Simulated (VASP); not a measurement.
**C: relaxation of cell and atoms with PBE**

Crystal: C.

```
CELL_PARAMETERS angstrom
0.00000 3.35057 3.35057
3.35057 0.00000 3.35057
3.35057 3.35057 0.00000
ATOMIC_POSITIONS crystal
C 0.12500 0.12500 0.12500
C 0.12500 0.12500 0.62500
C 0.12500 0.62500 0.12500
C 0.62500 0.12500 0.12500
C 0.25000 0.25000 0.25000
C 0.00000 0.00000 0.00000
```

The cell was generated, and may not be a known phase.

| Property | Result |
| --- | --- |
| Program | VASP 6.6.1 |
| Task | relaxation of cell and atoms |
| Functional | PBE |
| Potentials or basis | VASP PAW PBE potentials, release 64 (C) |
| Cutoff | 600 eV |
| k mesh | 10 × 10 × 10 |
| Occupations | gaussian, width 0.1 eV |
| Spin | no spin polarisation |
| Dipole correction | no |
| Further INCAR settings | ALGO = Normal; EDIFF = 1e-07; IBRION = 2; EDIFFG = -0.01; NSW = 100; ISIF = 3 |

The pressure after relaxing is -0.1 GPa and the band gap on the k mesh is zero (bands 12 and 13 overlap by 0.90 eV).

Final structure:
```
C
1.0
     0.00000    3.35057    3.35057
     3.35057    0.00000    3.35057
     3.35057    3.35057    0.00000
C
6
Cartesian
  0.8376 0.8376 0.8376
  2.5129 2.5129 0.8376
  2.5129 0.8376 2.5129
  0.8376 2.5129 2.5129
  1.6753 1.6753 1.6753
  0.0000 0.0000 0.0000
```

Levels at points of the mesh, in eV from the Fermi level:
```
           k point  band 8  band 9  band 10  band 11  band 12  band 13  band 14  band 15  band 16
(0.00, 0.00, 0.00)   -9.19   -2.14    -2.14     0.37     0.37     0.37     1.77     3.34     3.34
(0.50, 0.00, 0.00)   -8.59   -1.54    -1.54    -1.38    -0.41    -0.41     1.75     1.75     3.37
(0.50, 0.50, 0.00)   -8.01   -1.89    -1.89    -0.66    -0.66     0.04     0.04     2.40     2.40
```

It took 2.5 min on 1 thread of Intel(R) Xeon(R) Processor (Emerald Rapids), with other jobs on the host, peak memory 0.24 GiB.

Caveat: the relaxation stopped at its first step, so nothing moved.
